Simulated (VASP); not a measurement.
# AlO in VASP: single point with PBE

Aim: the single point of AlO with PBE.

All numbers are computed with VASP 6.6.1; they aren't measurements. Logs are shortened: lines on timing, memory, paths and dates and some standing lists are left out, and cuts for length are marked.

## Step 1: The cell of the first run

The cell holds a slab with vacuum, 12 atoms: a = 4.809 Å, b = 4.809 Å, c = 21.868 Å, α = 90.00°, β = 90.00°, γ = 120.00°.

## Step 2: Single point, PBE

File INCAR:

```
SYSTEM = AlO
PREC = Accurate
ENCUT = 520
EDIFF = 1E-6
ISMEAR = 0
SIGMA = 0.05
LREAL = .False.
LASPH = .True.
NELM = 120
ALGO = Normal
ISIF = 2
LWAVE = .False.
LCHARG = .False.
LDIPOL = .True.
IDIPOL = 3
DIPOL = 0.5 0.5 0.501
GGA = PE
NBANDS = 39
GGA_COMPAT = .False.
NELMDL = -8
```

File KPOINTS:

```
Automatic mesh
0
Gamma
  6 6 1
  0 0 0
```

File POSCAR:

```
AlO
1.0
    4.8087094082      0.0000000000      0.0000000000
   -2.4043547041      4.1644645069      0.0000000000
    0.0000000000      0.0000000000     21.8682572910
Al O
6 6
Direct
    0.3333333333      0.6666666667      0.3886912380
    0.0000000000      0.0000000000      0.4112700321
    0.6666666667      0.3333333333      0.4887106030
    0.3333333333      0.6666666667      0.5121362413
    0.0000000000      0.0000000000      0.5894813436
    0.6666666667      0.3333333333      0.6157714678
    0.3333333333      0.3604951511      0.4499903175
    0.6395048489      0.9728381822      0.4499903175
    0.0271618178      0.6666666667      0.4499903175
    0.6629487734      0.6394705534      0.5500578144
    0.3605294466      0.0234782201      0.5500578144
    0.9765217799      0.3370512266      0.5500578144
```

Potentials or basis: VASP PAW PBE potentials, release 64 (Al, O).

Launch:

```
> cat potpaw_PBE.64/Al/POTCAR potpaw_PBE.64/O/POTCAR > POTCAR
> mpirun -np 1 vasp_std > vasp.out
```

OUTCAR:

```text
SYSTEM = AlO
   PREC = Accurate
   ENCUT = 520
   EDIFF = 1E-6
   ISMEAR = 0
   LREAL = .False.
   LASPH = .True.
   NELM = 120
   ISIF = 2
   GGA = PE
   NELMDL = -8

 ion  position               nearest neighbor table
   1  0.333  0.667  0.389-   9 1.99   8 1.99   7 1.99   4 2.70   2 2.82   2 2.82   2 2.82
   2  0.000  0.000  0.411-   7 1.87   9 1.87   8 1.87   1 2.82   1 2.82   1 2.82   3 3.25   3 3.25
                             3 3.25
   3  0.667  0.333  0.489-   8 1.87   9 1.87   7 1.87  12 2.00  11 2.00  10 2.00   6 2.78   4 2.82
                             4 2.82   4 2.82   2 3.25   2 3.25   2 3.25
   4  0.333  0.667  0.512-  11 1.85  12 1.85  10 1.85   9 2.00   8 2.00   7 2.00   1 2.70   3 2.82
                             3 2.82   3 2.82   5 3.25   5 3.25   5 3.25
   5  0.000  0.000  0.589-  11 1.89  10 1.89  12 1.89   6 2.84   6 2.84   6 2.84   4 3.25   4 3.25
                             4 3.25
   6  0.667  0.333  0.616-  12 2.06  11 2.06  10 2.06   3 2.78   5 2.84   5 2.84   5 2.84
   7  0.333  0.360  0.450-   2 1.87   3 1.87   1 1.99   4 2.00
   8  0.640  0.973  0.450-   2 1.87   3 1.87   1 1.99   4 2.00
   9  0.027  0.667  0.450-   2 1.87   3 1.87   1 1.99   4 2.00
  10  0.663  0.639  0.550-   4 1.85   5 1.89   3 2.00   6 2.06
  11  0.361  0.023  0.550-   4 1.85   5 1.89   3 2.00   6 2.06
  12  0.977  0.337  0.550-   4 1.85   5 1.89   3 2.00   6 2.06

  LATTYP: Found a hexagonal cell.
 ALAT       =     4.8087094082
 C/A-ratio  =     4.5476354328

  Lattice vectors:

 A1 = (   4.8087094082,   0.0000000000,   0.0000000000)
 A2 = (  -2.4043547041,   4.1644645069,   0.0000000000)
 A3 = (   0.0000000000,   0.0000000000,  21.8682572910)

Analysis of symmetry for initial positions (statically):
=====================================================================
 Subroutine PRICEL returns:
 Original cell was already a primitive cell.

 Routine SETGRP: Setting up the symmetry group for a
 hexagonal supercell.

 Subroutine GETGRP returns: Found  3 space group operations
 (whereof  3 operations were pure point group operations)
 out of a pool of 24 trial point group operations.

The static configuration has the point symmetry C_3 .

Analysis of symmetry for dynamics (positions and initial velocities):
=====================================================================
 Subroutine PRICEL returns:
 Original cell was already a primitive cell.

 Routine SETGRP: Setting up the symmetry group for a
 hexagonal supercell.

 Subroutine GETGRP returns: Found  3 space group operations
 (whereof  3 operations were pure point group operations)
 out of a pool of 24 trial point group operations.

The dynamic configuration has the point symmetry C_3 .

 Subroutine INISYM returns: Found  3 space group operations
 (whereof  3 operations are pure point group operations),
 and found     1 'primitive' translations

----------------------------------------------------------------------------------------

                                     Primitive cell

  volume of cell :     437.9272

  direct lattice vectors                    reciprocal lattice vectors
     4.808709408  0.000000000  0.000000000     0.207956005  0.120063456  0.000000000
    -2.404354704  4.164464507  0.000000000     0.000000000  0.240126911  0.000000000
     0.000000000  0.000000000 21.868257291     0.000000000  0.000000000  0.045728381

  length of vectors
     4.808709408  4.808709408 21.868257291     0.240126911  0.240126911  0.045728381

  position of ions in fractional coordinates (direct lattice)
     0.333333333  0.666666667  0.388691238
     0.000000000  0.000000000  0.411270032
     0.666666667  0.333333333  0.488710603
     0.333333333  0.666666667  0.512136241
     0.000000000  0.000000000  0.589481344
     0.666666667  0.333333333  0.615771468
     0.333333333  0.360495151  0.449990318
     0.639504849  0.972838182  0.449990318
     0.027161818  0.666666667  0.449990318
     0.662948773  0.639470553  0.550057814
     0.360529447  0.023478220  0.550057814
     0.976521780  0.337051227  0.550057814

  ion indices of the primitive-cell ions
   primitive index   ion index
                 1           1
                 2           2
                 3           3
                 4           4
                 5           5
                 6           6
                 7           7
                 8           8
                 9           9
                10          10
                11          11
                12          12

----------------------------------------------------------------------------------------

 KPOINTS: Automatic mesh

Automatic generation of k-mesh.
 Grid dimensions read from file:
 generate k-points for:    6    6    1

 Generating k-lattice:

  Cartesian coordinates                     Fractional coordinates (reciprocal lattice)
     0.034659334  0.020010576  0.000000000     0.166666667 -0.000000000  0.000000000
     0.000000000  0.040021152  0.000000000     0.000000000  0.166666667  0.000000000
     0.000000000  0.000000000  0.045728381     0.000000000  0.000000000  1.000000000

  Length of vectors
     0.040021152  0.040021152  0.045728381

  Shift w.r.t. Gamma in fractional coordinates (k-lattice)
     0.000000000  0.000000000  0.000000000

 Subroutine IBZKPT returns following result:
 ===========================================

 Found      8 irreducible k-points:

 Following reciprocal coordinates:
            Coordinates               Weight
  0.000000  0.000000  0.000000      1.000000
  0.166667  0.000000  0.000000      6.000000
  0.333333  0.000000  0.000000      6.000000
  0.500000  0.000000  0.000000      3.000000
  0.166667  0.166667  0.000000      6.000000
  0.333333  0.166667  0.000000      6.000000
 -0.333333  0.500000  0.000000      6.000000
  0.333333  0.333333  0.000000      2.000000
   k-points           NKPTS =      8   k-points in BZ     NKDIM =      8   number of bands    NBANDS=     39
   number of dos      NEDOS =    301   number of ions     NIONS =     12
   total plane-waves  NPLWV = 217728
   dimension x,y,z NGX =    36 NGY =   36 NGZ =  168
   dimension x,y,z NGXF=    72 NGYF=   72 NGZF=  336
   ions per type =               6   6
   NGX,Y,Z   is equivalent  to a cutoff of  12.45, 12.45, 12.77 a.u.
   NGXF,Y,Z  is equivalent  to a cutoff of  24.89, 24.89, 25.54 a.u.
 SYSTEM =  AlO
   PREC   = accura    normal or accurate (medium, high low for compatibility)
   ISTART =      0    job   : 0-new  1-cont  2-samecut
   ICHARG =      2    charge: 1-file 2-atom 10-const
   ISPIN  =      1    spin polarized calculation?
   LNONCOLLINEAR =      F non collinear calculations
   LSORBIT =      F    spin-orbit coupling
   LASPH  =      T    aspherical Exc in radial PAW
   ENCUT  =  520.0 eV  38.22 Ry    6.18 a.u.   8.94  8.94 40.66*2*pi/ulx,y,z
   NELM   =    120;   NELMIN=  2; NELMDL= -8     # of ELM steps
   EDIFF  = 0.1E-05   stopping-criterion for ELM
   LREAL  =      F    real-space projection
   EDIFFG = 0.1E-04   stopping-criterion for IOM
   NSW    =      0    number of steps for IOM
   IBRION =     -1    ionic relax: 0-MD 1-quasi-New 2-CG
   NFREE  =      0    steps in history (QN), initial steepest desc. (CG)
   ISIF   =      2    stress and relaxation
   ISYM   =      2    0-nonsym 1-usesym 2-fastsym
   POTIM  = 0.5000    time-step for ionic-motion
   TEBEG  =    0.0;   TEEND  =   0.0 temperature during run
   PSTRESS=    0.0 pullay stress
   NELECT =      54.0000    total number of electrons
   NUPDOWN=      -1.0000    fix difference up-down
   EMIN   =  10.00;   EMAX   =-10.00  energy-range for DOS
   EFERMI =   0.00;   METHOD = LEGACY
   ISMEAR =     0;   SIGMA  =   0.05  broadening in eV -4-tet -1-fermi 0-gaus
   EFERMI_NEDOS =   21; number of points for ismear=-14 and -15
   IALGO  =     38    algorithm
   IMIX   =      4    mixing-type and parameters
     AMIX     =   0.40;   BMIX     =  1.00
     AMIX_MAG =   1.60;   BMIX_MAG =  1.00
  volume/ion in A,a.u.               =      36.49       246.27
  Fermi-wavevector in a.u.,A,eV,Ry     =   0.814840  1.539824  9.033773  0.663964
  Thomas-Fermi vector in A             =   1.924819
   LORBIT       =      0    0 simple, 1 ext, 2 COOP (PROOUT), +10 PAW based schemes
   GGA     = PE    functional components
   LHFCALC =     F    Hartree Fock is set to
   AEXX    =    0.0000 exact exchange contribution
   IVDW    =     0    specifies the selected vdW correction
   LEPSILON=     F    determine dielectric tensor
   LRPA    =     F    only Hartree local field effects (RPA)
 non-spin polarized calculation
 Gauss-broadening in eV      SIGMA  =   0.05
  energy-cutoff  :      520.00
  volume of cell :      437.93
 maximum number of plane-waves:     11823
   NGX = 17   NGY = 17   NGZ = 81

 number of electron      54.0000003 magnetization

 dipolmoment           0.000000      0.000000     -0.018164 electrons x Angstroem

 Free energy of the ion-electron system (eV)
  ---------------------------------------------------
  ext. energy  EPLUGINS =         0.00000000
  ---------------------------------------------------
  free energy    TOTEN  =       -76.44973460 eV

  energy without entropy =      -76.44544954  energy(sigma->0) =      -76.44759207

 E-fermi :  -0.9446     XC(G=0):  -4.0522

 val. band max:       -1.1819828277   @ k =  -0.3333   0.5000   0.0000
 cond. band min:      -0.9293728314   @ k =   0.3333   0.0000   0.0000
 fundamental gap:      0.2526099963
 Fermi energy:        -0.9446013411

 k-point     1 :       0.0000    0.0000    0.0000
  band No.  band energies     occupation
      1     -23.3425      2.00000
      2     -22.2105      2.00000
      3     -21.2974      2.00000
      4     -21.2974      2.00000
      5     -21.0645      2.00000
      6     -21.0645      2.00000
[... 31 lines left out ...]
     38       4.7172      0.00000
     39       4.7172      0.00000

 k-point     2 :       0.1667    0.0000    0.0000
  band No.  band energies     occupation
      1     -23.2309      2.00000
      2     -22.1414      2.00000
      3     -21.4356      2.00000
      4     -21.3708      2.00000
      5     -21.1024      2.00000
      6     -21.0744      2.00000
[... 31 lines left out ...]
     38       4.8058      0.00000
     39       4.9598      0.00000

 k-point     3 :       0.3333    0.0000    0.0000
  band No.  band energies     occupation
      1     -22.9217      2.00000
      2     -22.0537      2.00000
      3     -21.6905      2.00000
      4     -21.4840      2.00000
      5     -21.2482      2.00000
      6     -21.1177      2.00000
[... 31 lines left out ...]
     38       5.3967      0.00000
     39       5.5717      0.00000

 k-point     4 :       0.5000    0.0000    0.0000
  band No.  band energies     occupation
      1     -22.5943      2.00000
      2     -22.2968      2.00000
      3     -21.5993      2.00000
      4     -21.5291      2.00000
      5     -21.4349      2.00000
      6     -21.1428      2.00000
[... 31 lines left out ...]
     38       5.6232      0.00000
     39       5.6319      0.00000

 k-point     5 :       0.1667    0.1667    0.0000
  band No.  band energies     occupation
      1     -23.0198      2.00000
      2     -22.0435      2.00000
      3     -21.5886      2.00000
      4     -21.5338      2.00000
      5     -21.1636      2.00000
      6     -21.1270      2.00000
[... 31 lines left out ...]
     38       5.2564      0.00000
     39       5.3458      0.00000

 k-point     6 :       0.3333    0.1667    0.0000
  band No.  band energies     occupation
      1     -22.6591      2.00000
      2     -22.1540      2.00000
      3     -21.7094      2.00000
      4     -21.5689      2.00000
      5     -21.3248      2.00000
      6     -21.1852      2.00000
[... 31 lines left out ...]
     38       5.4643      0.00000
     39       5.6958      0.00000

 k-point     7 :      -0.3333    0.5000    0.0000
  band No.  band energies     occupation
      1     -22.6592      2.00000
      2     -22.1529      2.00000
      3     -21.7189      2.00000
      4     -21.5551      2.00000
      5     -21.3325      2.00000
      6     -21.1829      2.00000
[... 31 lines left out ...]
     38       5.4514      0.00000
     39       5.6374      0.00000

 k-point     8 :       0.3333    0.3333    0.0000
  band No.  band energies     occupation
      1     -22.4089      2.00000
      2     -22.2632      2.00000
      3     -21.8831      2.00000
      4     -21.4258      2.00000
      5     -21.3677      2.00000
      6     -21.2990      2.00000
[... 31 lines left out ...]
     38       5.5326      0.00000
     39       5.5943      0.00000

------------------------ aborting loop because EDIFF is reached ----------------------------------------

 vacuum level on the upper side and lower side of the slab       (xc-potential included)        -0.251        -0.072

  FORCE on cell =-STRESS in cart. coord.  units (eV):
  Direction    XX          YY          ZZ          XY          YZ          ZX
  --------------------------------------------------------------------------------------
  -------------------------------------------------------------------------------------
  Total        0.2705246      0.2705246      1.3192043     -0.0000000      0.0000000      0.0000000
  in kB        0.9897272      0.9897272      4.8263716     -0.0000001      0.0000000      0.0000000
  external PRESSURE =       2.2686087 kB  Pullay stress =       0.0000000 kB

 VOLUME and BASIS-vectors are now :
 -----------------------------------------------------------------------------
  energy-cutoff  :      520.00
  volume of cell :      437.93
      direct lattice vectors                 reciprocal lattice vectors
     4.808709408  0.000000000  0.000000000     0.207956005  0.120063456  0.000000000
    -2.404354704  4.164464507  0.000000000     0.000000000  0.240126911  0.000000000
     0.000000000  0.000000000 21.868257291     0.000000000  0.000000000  0.045728381

 POSITION                                       TOTAL-FORCE (eV/Angst)
 -----------------------------------------------------------------------------------
     -0.00000      2.77631      8.50000        -0.000000      0.000000     -0.651196
      0.00000      0.00000      8.99376        -0.000000      0.000000     -0.371447
      2.40435      1.38815     10.68725        -0.000000      0.000000      0.360060
     -0.00000      2.77631     11.19953        -0.000000      0.000000     -0.020778
      0.00000      0.00000     12.89093        -0.000000      0.000000     -0.001827
      2.40435      1.38815     13.46585        -0.000000      0.000000      0.001004
      0.73614      1.50127      9.84050         0.355310     -0.007334      0.228161
      0.73614      4.05135      9.84050        -0.171303      0.311374      0.228161
     -1.47229      2.77631      9.84050        -0.184007     -0.304040      0.228161
      1.65041      2.66305     12.02881         0.015635      0.008402     -0.000100
      1.67723      0.09777     12.02881        -0.015094      0.009339     -0.000100
      3.88542      1.40364     12.02881        -0.000541     -0.017741     -0.000100
 -----------------------------------------------------------------------------------
    total drift:                                0.000001     -0.000001      0.000473

  FREE ENERGIE OF THE ION-ELECTRON SYSTEM (eV)
  ---------------------------------------------------
  free  energy   TOTEN  =       -76.4497346022 eV

  energy  without entropy=      -76.4454495378  energy(sigma->0) =      -76.44759207

 vacuum level on the upper side and lower side of the slab         3.821         3.996
```

Wall time 4 min (1 thread of Intel Xeon 8481C, shared host); peak memory 0.54 GiB.

Results:

```
Free energy            : -76.4497 eV
Largest force          : 0.651 eV/Å
Band gap on the k mesh : zero (bands 27 and 28 overlap by 2.78 eV)
```

Forces in eV/Å, atoms in the order of the input:
```
Al   0.000  0.000 -0.651
Al   0.000  0.000 -0.371
Al   0.000  0.000  0.360
Al   0.000  0.000 -0.021
Al   0.000  0.000 -0.002
Al   0.000  0.000  0.001
O    0.355 -0.007  0.228
O   -0.171  0.311  0.228
O   -0.184 -0.304  0.228
O    0.016  0.008  0.000
O   -0.015  0.009  0.000
O   -0.001 -0.018  0.000
```

The gap in the log of VASP goes by the Fermi energy; the results here count the filled bands.